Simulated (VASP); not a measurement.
# TlPt in VASP: notebook

Aim: see how the results for TlPt move with the level of theory and the settings. Levels: PBE, PBEsol. Tasks: single point.

All numbers are computed with VASP 6.6.1; they aren't measurements. Logs are shortened: lines on timing, memory, paths and dates and some standing lists are left out, and cuts for length are marked.

**1. The cell of the first run**

The typed cell holds 6 atoms: a = 5.605 Å, b = 5.605 Å, c = 4.639 Å, α = 90.00°, β = 90.00°, γ = 120.00°.

**2. Single point, PBE (atoms moved at random)**

Input file INCAR:

```
SYSTEM = TlPt
ALGO     = Fast           ! electronic algorithm
EDIFF    = 1E-6           ! SCF threshold, eV
ENCUT    = 520            ! plane-wave cutoff, eV
GGA      = PE             ! functional
ISIF     = 2              ! what is computed and relaxed
ISMEAR   = -1             ! smearing method
LASPH    = .True.         ! aspherical terms in the spheres
LCHARG   = .True.         ! write CHGCAR
LELF     = .True.         ! ELF
LREAL    = .False.        ! projectors in reciprocal space
LVHAR    = .True.       
LWAVE    = .False.        ! write WAVECAR
NBANDS   = 44             ! bands
NELM     = 100            ! most SCF steps
PREC     = Accurate       ! precision mode
SIGMA    = 0.05           ! smearing width, eV
```

Input file KPOINTS:

```
k-points
0
Gamma
  6 6 6
  0 0 0
```

Input file POSCAR:

```
TlPt
1.0
    5.6050000000      0.0000000000      0.0000000000
   -2.8025000000      4.8540723882      0.0000000000
    0.0000000000      0.0000000000      4.6390000000
Tl Pt
3 3
Direct
    0.0092300000      0.4989700000     -0.0040880000
    0.5019930000      0.4991510000      0.0066710000
    0.5031850000     -0.0022520000     -0.0023830000
    0.6609930000      0.3309570000      0.4915360000
    0.3323490000      0.6676620000      0.5000950000
    0.0074770000      0.0063010000      0.0003420000
```

Potentials or basis: VASP PAW PBE potentials, release 64 (Tl_d, Pt).

Command:

```console
> cat potpaw_PBE.64/Tl_d/POTCAR potpaw_PBE.64/Pt/POTCAR > POTCAR
> mpirun -np 1 vasp_std > vasp.out
```

OUTCAR:

```text
SYSTEM = TlPt
   EDIFF = 1E-6
   ENCUT = 520
   GGA = PE
   ISIF = 2
   ISMEAR = -1
   LASPH = .True.
   LREAL = .False.
   NELM = 100
   PREC = Accurate

 ion  position               nearest neighbor table
   1  0.009  0.499  0.996-   6 2.76   2 2.76   3 2.78   5 2.78   5 2.82   3 2.82   2 2.84   6 2.85
                             4 2.85   4 2.89
   2  0.502  0.499  0.007-   4 2.75   1 2.76   6 2.77   3 2.79   3 2.81   5 2.82   6 2.84   1 2.84
                             5 2.87   4 2.87
   3  0.503  0.998  0.998-   1 2.78   2 2.79   6 2.80   6 2.80   4 2.81   5 2.81   2 2.81   1 2.82
                             5 2.83   4 2.85
   4  0.661  0.331  0.492-   2 2.75   3 2.81   3 2.85   1 2.85   2 2.87   1 2.89   5 3.22   5 3.23
                             5 3.26
   5  0.332  0.668  0.500-   1 2.78   3 2.81   1 2.82   2 2.82   3 2.83   2 2.87   4 3.22   4 3.23
                             4 3.26
   6  0.007  0.006  0.000-   1 2.76   2 2.77   3 2.80   3 2.80   2 2.84   1 2.85

  LATTYP: Found a hexagonal cell.
 ALAT       =     5.6050000000
 C/A-ratio  =     0.8276538805

  Lattice vectors:

 A1 = (   5.6050000000,   0.0000000000,   0.0000000000)
 A2 = (  -2.8025000000,   4.8540723882,   0.0000000000)
 A3 = (   0.0000000000,   0.0000000000,   4.6390000000)

Analysis of symmetry for initial positions (statically):
=====================================================================
 Subroutine PRICEL returns:
 Original cell was already a primitive cell.

 Routine SETGRP: Setting up the symmetry group for a
 hexagonal supercell.

 Subroutine GETGRP returns: Found  1 space group operations
 (whereof  1 operations were pure point group operations)
 out of a pool of 24 trial point group operations.

The static configuration has the point symmetry C_1 .

Analysis of symmetry for dynamics (positions and initial velocities):
=====================================================================
 Subroutine PRICEL returns:
 Original cell was already a primitive cell.

 Routine SETGRP: Setting up the symmetry group for a
 hexagonal supercell.

 Subroutine GETGRP returns: Found  1 space group operations
 (whereof  1 operations were pure point group operations)
 out of a pool of 24 trial point group operations.

The dynamic configuration has the point symmetry C_1 .

 Subroutine INISYM returns: Found  1 space group operations
 (whereof  1 operations are pure point group operations),
 and found     1 'primitive' translations

----------------------------------------------------------------------------------------

                                     Primitive cell

  volume of cell :     126.2136

  direct lattice vectors                    reciprocal lattice vectors
     5.605000000  0.000000000  0.000000000     0.178412132  0.103006292  0.000000000
    -2.802500000  4.854072388  0.000000000     0.000000000  0.206012585  0.000000000
     0.000000000  0.000000000  4.639000000     0.000000000  0.000000000  0.215563699

  length of vectors
     5.605000000  5.605000000  4.639000000     0.206012585  0.206012585  0.215563699

  position of ions in fractional coordinates (direct lattice)
     0.009230000  0.498970000  0.995912000
     0.501993000  0.499151000  0.006671000
     0.503185000  0.997748000  0.997617000
     0.660993000  0.330957000  0.491536000
     0.332349000  0.667662000  0.500095000
     0.007477000  0.006301000  0.000342000

  ion indices of the primitive-cell ions
   primitive index   ion index
                 1           1
                 2           2
                 3           3
                 4           4
                 5           5
                 6           6

----------------------------------------------------------------------------------------

 KPOINTS: k-points

Automatic generation of k-mesh.
 Grid dimensions read from file:
 generate k-points for:    6    6    6

 Generating k-lattice:

  Cartesian coordinates                     Fractional coordinates (reciprocal lattice)
     0.029735355  0.017167715  0.000000000     0.166666667  0.000000000  0.000000000
     0.000000000  0.034335431  0.000000000     0.000000000  0.166666667  0.000000000
     0.000000000  0.000000000  0.035927283     0.000000000  0.000000000  0.166666667

  Length of vectors
     0.034335431  0.034335431  0.035927283

  Shift w.r.t. Gamma in fractional coordinates (k-lattice)
     0.000000000  0.000000000  0.000000000

 Subroutine IBZKPT returns following result:
 ===========================================

 Found    112 irreducible k-points:

 Following reciprocal coordinates:
            Coordinates               Weight
  0.000000  0.000000  0.000000      1.000000
  0.166667  0.000000  0.000000      2.000000
  0.000000  0.166667  0.000000      2.000000
 -0.166667  0.166667  0.000000      2.000000
  0.333333  0.000000  0.000000      2.000000
  0.000000  0.333333  0.000000      2.000000
[... 16 lines left out ...]
  0.000000  0.166667  0.166667      2.000000
 -0.166667  0.166667  0.166667      2.000000
 [... further k-points ...]
   k-points           NKPTS =    112   k-points in BZ     NKDIM =    112   number of bands    NBANDS=     44
   number of dos      NEDOS =    301   number of ions     NIONS =      6
   total plane-waves  NPLWV =  63504
   dimension x,y,z NGX =    42 NGY =   42 NGZ =   36
   dimension x,y,z NGXF=    84 NGYF=   84 NGZF=   72
   ions per type =               3   3
   NGX,Y,Z   is equivalent  to a cutoff of  12.46, 12.46, 12.90 a.u.
   NGXF,Y,Z  is equivalent  to a cutoff of  24.91, 24.91, 25.80 a.u.
 SYSTEM =  TlPt
   PREC   = accura    normal or accurate (medium, high low for compatibility)
   ISTART =      0    job   : 0-new  1-cont  2-samecut
   ICHARG =      2    charge: 1-file 2-atom 10-const
   ISPIN  =      1    spin polarized calculation?
   LNONCOLLINEAR =      F non collinear calculations
   LSORBIT =      F    spin-orbit coupling
   LASPH  =      T    aspherical Exc in radial PAW
   ENCUT  =  520.0 eV  38.22 Ry    6.18 a.u.  10.42 10.42  8.63*2*pi/ulx,y,z
   NELM   =    100;   NELMIN=  2; NELMDL= -5     # of ELM steps
   EDIFF  = 0.1E-05   stopping-criterion for ELM
   LREAL  =      F    real-space projection
   EDIFFG = 0.1E-04   stopping-criterion for IOM
   NSW    =      0    number of steps for IOM
   IBRION =     -1    ionic relax: 0-MD 1-quasi-New 2-CG
   NFREE  =      0    steps in history (QN), initial steepest desc. (CG)
   ISIF   =      2    stress and relaxation
   ISYM   =      2    0-nonsym 1-usesym 2-fastsym
   POTIM  = 0.5000    time-step for ionic-motion
   TEBEG  =    0.0;   TEEND  =   0.0 temperature during run
   PSTRESS=    0.0 pullay stress
   NELECT =      69.0000    total number of electrons
   NUPDOWN=      -1.0000    fix difference up-down
   EMIN   =  10.00;   EMAX   =-10.00  energy-range for DOS
   EFERMI =   0.00;   METHOD = LEGACY
   ISMEAR =    -1;   SIGMA  =   0.05  broadening in eV -4-tet -1-fermi 0-gaus
   EFERMI_NEDOS =   21; number of points for ismear=-14 and -15
   IALGO  =     68    algorithm
   IMIX   =      4    mixing-type and parameters
     AMIX     =   0.40;   BMIX     =  1.00
     AMIX_MAG =   1.60;   BMIX_MAG =  1.00
  volume/ion in A,a.u.               =      21.04       141.96
  Fermi-wavevector in a.u.,A,eV,Ry     =   1.338615  2.529616 24.380156  1.791891
  Thomas-Fermi vector in A             =   2.467072
   LORBIT       =      0    0 simple, 1 ext, 2 COOP (PROOUT), +10 PAW based schemes
   GGA     = PE    functional components
   LHFCALC =     F    Hartree Fock is set to
   AEXX    =    0.0000 exact exchange contribution
   IVDW    =     0    specifies the selected vdW correction
   LEPSILON=     F    determine dielectric tensor
   LRPA    =     F    only Hartree local field effects (RPA)
 non-spin polarized calculation
 RMM-DIIS sequential band-by-band and
  energy-cutoff  :      520.00
  volume of cell :      126.21
 maximum number of plane-waves:      3425
 NGX is ok and might be reduce to    42
   NGX = 21   NGY = 21   NGZ = 17

 number of electron      69.0000000 magnetization

 Free energy of the ion-electron system (eV)
  ---------------------------------------------------
  ext. energy  EPLUGINS =         0.00000000
  ---------------------------------------------------
  free energy    TOTEN  =       -20.30406148 eV

  energy without entropy =      -20.27331405  energy(sigma->0) =      -20.28868776

 E-fermi :   8.1236     XC(G=0): -11.4219

 val. band max:        8.1224904913   @ k =   0.5000   0.0000   0.5000
 cond. band min:       8.1246246035   @ k =   0.1667   0.0000   0.0000
 fundamental gap:      0.0021341123
 Fermi energy:         8.1236298847

 k-point     1 :       0.0000    0.0000    0.0000
  band No.  band energies     occupation
      1      -6.0030      2.00000
      2      -5.1769      2.00000
      3      -5.1732      2.00000
      4      -4.7574      2.00000
      5      -4.6056      2.00000
      6      -4.1806      2.00000
[... 36 lines left out ...]
     43      15.5495      0.00000
     44      15.8000      0.00000

 k-point     2 :       0.1667    0.0000    0.0000
  band No.  band energies     occupation
      1      -5.8634      2.00000
      2      -5.1321      2.00000
      3      -5.0382      2.00000
      4      -4.7024      2.00000
      5      -4.5225      2.00000
      6      -4.1702      2.00000
[... 36 lines left out ...]
     43      15.2287      0.00000
     44      15.4470      0.00000

 k-point     3 :       0.0000    0.1667    0.0000
  band No.  band energies     occupation
      1      -5.8627      2.00000
      2      -5.1344      2.00000
      3      -5.0357      2.00000
      4      -4.7019      2.00000
      5      -4.5222      2.00000
      6      -4.1703      2.00000
[... 976 lines left out ...]
     43      14.6977      0.00000
     44      16.1065      0.00000

 k-point    24 :      -0.1667    0.1667    0.1667
  band No.  band energies     occupation
      1      -5.8351      2.00000
      2      -5.1325      2.00000
      3      -5.0390      2.00000
      4      -4.7737      2.00000
      5      -4.5150      2.00000
      6      -4.1605      2.00000
[... 36 lines left out ...]
     43      14.6816      0.00000
     44      16.2203      0.00000

 [... further k-points ...]

------------------------ aborting loop because EDIFF is reached ----------------------------------------

  FORCE on cell =-STRESS in cart. coord.  units (eV):
  Direction    XX          YY          ZZ          XY          YZ          ZX
  --------------------------------------------------------------------------------------
  -------------------------------------------------------------------------------------
  Total       14.2568921     14.3127134      3.4087736     -0.0521363     -0.0299604      0.0720664
  in kB      180.9794267    181.6880318     43.2715548     -0.6618273     -0.3803221      0.9148237
  external PRESSURE =     135.3130044 kB  Pullay stress =       0.0000000 kB

 VOLUME and BASIS-vectors are now :
 -----------------------------------------------------------------------------
  energy-cutoff  :      520.00
  volume of cell :      126.21
      direct lattice vectors                 reciprocal lattice vectors
     5.605000000  0.000000000  0.000000000     0.178412132  0.103006292  0.000000000
    -2.802500000  4.854072388  0.000000000     0.000000000  0.206012585  0.000000000
     0.000000000  0.000000000  4.639000000     0.000000000  0.000000000  0.215563699

 POSITION                                       TOTAL-FORCE (eV/Angst)
 -----------------------------------------------------------------------------------
     -1.34663      2.42204      4.62004        -0.907381     -0.115390     -0.061693
      1.41480      2.42292      0.03095         0.599248      0.156673     -0.250776
      0.02416      4.84314      4.62795         0.098273      0.340094     -0.109792
      2.77736      1.60649      2.28024         0.105843      0.004500      0.378543
     -0.00831      3.24088      2.31994         0.072204      0.033543      0.053850
      0.02425      0.03059      0.00159         0.031813     -0.419421     -0.010132
 -----------------------------------------------------------------------------------
    total drift:                               -0.000068     -0.000131     -0.000403

  FREE ENERGIE OF THE ION-ELECTRON SYSTEM (eV)
  ---------------------------------------------------
  free  energy   TOTEN  =       -20.3040614788 eV

  energy  without entropy=      -20.2733140483  energy(sigma->0) =      -20.28868776
```

Wall time 8.6 min (1 thread of Intel Xeon Platinum 8259CL at 2.50GHz (Skylake/Cascade Lake), shared host); peak memory 0.59 GiB.

Results:

```
Free energy            : -20.3041 eV
Pressure               : 13.5 GPa
Largest force          : 0.917 eV/Å
Band gap on the k mesh : zero (an odd number of electrons rules out a gap without spin polarisation)
```

Forces on the atoms (eV/Å):
```
Tl  -0.907 -0.115 -0.062
Tl   0.599  0.157 -0.251
Tl   0.098  0.340 -0.110
Pt   0.106  0.004  0.379
Pt   0.072  0.034  0.054
Pt   0.032 -0.419 -0.010
```

Stress tensor (GPa, compression positive):
```
18.10 -0.07  0.09
-0.07 18.17 -0.04
 0.09 -0.04  4.33
```

Levels at points of the mesh, in eV from the Fermi level:
| k point | band 31 | band 32 | band 33 | band 34 | band 35 | band 36 | band 37 | band 38 | band 39 | band 40 |
| --- | --- | --- | --- | --- | --- | --- | --- | --- | --- | --- |
| (0.00, 0.00, 0.00) | -1.49 | -1.48 | -0.45 | -0.43 | -0.05 | -0.03 | 0.15 | 0.54 | 3.12 | 5.26 |
| (0.50, 0.00, 0.00) | -1.68 | -1.24 | -1.00 | -0.06 | 1.64 | 1.94 | 2.67 | 3.08 | 3.97 | 4.02 |
| (0.00, 0.50, 0.00) | -1.67 | -1.21 | -0.98 | -0.08 | 1.70 | 1.92 | 2.67 | 3.05 | 3.93 | 4.04 |
| (0.50, 0.50, 0.00) | -1.67 | -1.21 | -0.99 | -0.08 | 1.68 | 1.93 | 2.67 | 3.05 | 3.95 | 4.03 |
| (0.00, 0.00, 0.50) | -1.33 | -1.33 | -1.22 | -0.01 | 0.03 | 1.56 | 1.60 | 1.75 | 1.80 | 1.83 |
| (0.50, 0.00, 0.50) | -1.71 | -1.26 | -1.21 | -0.67 | -0.59 | 0.00 | 1.50 | 3.40 | 3.74 | 4.51 |
| (0.00, 0.50, 0.50) | -1.72 | -1.22 | -1.21 | -0.67 | -0.59 | 0.00 | 1.52 | 3.41 | 3.71 | 4.57 |
| (0.50, 0.50, 0.50) | -1.71 | -1.23 | -1.21 | -0.67 | -0.59 | 0.00 | 1.51 | 3.41 | 3.72 | 4.55 |

Caveat: the cell differs from its parent crystal (atoms moved at random); the cell stands under pressure; spin-orbit coupling is left out, which moves the levels of the heavy elements.

**3. Single point, PBEsol**

Input file INCAR:

```
SYSTEM = TlPt
PREC     = Accurate       ! precision mode
ENCUT    = 520            ! plane-wave cutoff, eV
EDIFF    = 1E-6           ! SCF threshold, eV
ISMEAR   = -1             ! smearing method
SIGMA    = 0.05           ! smearing width, eV
LREAL    = .FALSE.        ! projectors in reciprocal space
LASPH    = .TRUE.         ! aspherical terms in the spheres
NELM     = 100            ! most SCF steps
ALGO     = Fast           ! electronic algorithm
ISIF     = 2              ! what is computed and relaxed
LWAVE    = .FALSE.        ! write WAVECAR
LCHARG   = .TRUE.         ! write CHGCAR
GGA      = PS             ! functional
LELF     = .TRUE.         ! ELF
LVHAR    = .TRUE.       
NBANDS   = 44             ! bands
```

Input file KPOINTS:

```
Automatic mesh
0
G
  6 6 6
  0 0 0
```

Input file POSCAR:

```
TlPt
1.0
    5.6050000000      0.0000000000      0.0000000000
   -2.8025000000      4.8540723882      0.0000000000
    0.0000000000      0.0000000000      4.6390000000
Tl Pt
3 3
Direct
    0.0000000000      0.5000000000      0.0000000000
    0.5000000000      0.5000000000      0.0000000000
    0.5000000000      0.0000000000      0.0000000000
    0.6666666667      0.3333333333      0.5000000000
    0.3333333333      0.6666666667      0.5000000000
    0.0000000000      0.0000000000      0.0000000000
```

Potentials or basis: VASP PAW PBE potentials, release 64 (Tl_d, Pt).

Command:

```console
> cat potpaw_PBE.64/Tl_d/POTCAR potpaw_PBE.64/Pt/POTCAR > POTCAR
> mpirun -np 1 vasp_std > vasp.out
```

Wall time 3.4 min (1 thread of AMD EPYC 7R43 (Zen 3), shared host); peak memory 0.27 GiB.

Results (log left out):

* Free energy: -24.3658 eV
* Pressure: 7.0 GPa
* Band gap on the k mesh: zero (an odd number of electrons rules out a gap without spin polarisation)

Stress tensor (GPa, compression positive):
```
11.47  0.00  0.00
 0.00 11.47  0.00
 0.00  0.00 -1.96
```

Levels at points of the mesh, in eV from the Fermi level:
```tsv
k point	band 31	band 32	band 33	band 34	band 35	band 36	band 37	band 38	band 39	band 40
(0.00, 0.00, 0.00)	-1.46	-1.46	-0.44	-0.44	-0.03	-0.03	0.14	0.53	3.11	5.23
(0.50, 0.00, 0.00)	-1.65	-1.20	-0.97	-0.06	1.67	1.91	2.64	3.05	3.93	4.01
(0.00, 0.00, 0.50)	-1.31	-1.31	-1.19	-0.01	-0.01	1.58	1.58	1.75	1.75	1.81
(0.50, 0.00, 0.50)	-1.71	-1.22	-1.19	-0.65	-0.58	0.00	1.49	3.38	3.69	4.52
```

Caveat: the cell stands under pressure; the PAW data sets were made with another functional, which shifts forces and pressure a little; spin-orbit coupling is left out, which moves the levels of the heavy elements.
